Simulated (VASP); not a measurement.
A run of VASP 6.6.1 is set up as follows.

The input INCAR:

```
PREC = Accurate
ENCUT = 500
EDIFF = 1E-7
ISMEAR = -1
SIGMA = 0.15
LREAL = False
LASPH = True
NELM = 120
ALGO = Normal
ISIF = 3
LWAVE = False
LCHARG = False
GGA = PS
IBRION = 2
NSW = 80
EDIFFG = -0.001
GGA_COMPAT = False
NELMIN = 4
```

KPOINTS

```
Automatic mesh
0
Gamma
  16 16 16
```

POSCAR

```
Nb
1.0
   -1.6362360985      1.6362360985      1.6362360985
    1.6362360985     -1.6362360985      1.6362360985
    1.6362360985      1.6362360985     -1.6362360985
Nb
1
Direct
    0.0000000000      0.0000000000      0.0000000000
```

Potentials or basis: VASP PAW PBE potentials, release 64 (Nb_sv).

Run with:

```bash
$ cat potpaw_PBE.64/Nb_sv/POTCAR > POTCAR
$ mpirun -np 1 vasp_std > vasp.out
```

(1) Predict the relaxed cell.

(2) What does it give for the band gap on the k mesh?

Answers

(1) a = 2.834 Å, b = 2.834 Å, c = 2.834 Å, α = 109.47°, β = 109.47°, γ = 109.47°.

(2) zero (an odd number of electrons rules out a gap without spin polarisation).

The PBEsol cell relaxation behind this took 42 s (wall time) on one MPI rank of Intel Xeon 8481C. The host was shared, so the time is rough.
